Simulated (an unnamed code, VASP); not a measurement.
# Two plane-wave programs on Ga3S2

```xyz
5
Lattice="4.3357 0.0000 0.0000 -2.1678 3.7548 0.0000 0.0000 0.0000 6.7495" Properties=species:S:1:pos:R:3 pbc="T T T"
Ga    2.1678    1.2516    1.3987
Ga    2.1678    1.2516    5.3508
Ga    0.0000    0.0000    3.3748
S     0.0000    0.0000    0.0000
S     0.0000    2.5032    3.3748
```

Change from the starting cell: species swapped into the Co3Ge2 type (P-6m2, No. 187).

Alike in both runs: functional PBE; k mesh 12 × 12 × 6; occupations gaussian, width 0.1 eV; no spin polarisation.

The unnamed code relaxed the structure, and its values are those at the end. VASP's run is a single point on that final structure, the one shown.

|  | VASP | unnamed code |
| --- | --- | --- |
| version | VASP 6.6.1 | unnamed code |
| potentials or method | VASP PAW PBE potentials, release 64 (Ga_d, S) | scalar-relativistic, plane waves, PAW |
| plane-wave cutoff (eV) | 520 | 420 |
| valence electrons in the cell | 51 | 51 |

```csv
,VASP,unnamed code,unnamed code less VASP
gap on the k mesh at the Fermi level (eV),none,none,-
pressure (GPa),0.0,0.0,-0.04
```

A gap of «none» marks a metal or a gap that the smearing closes.

Time and hardware:

- unnamed code: 172 s of wall time on 1 thread of an AMD EPYC (Zen 3), started by `dft run input.yaml --threads 1 --pin off --max-ram 2560MiB --backend cpu --events-out ev --progress --plain --runs-dir out`.

Each time is that of a single run on a shared host, so it is rough. The unnamed code's time covers its whole relaxation, of 3 steps. The unnamed code was a development build. These times show the scale of the cost.
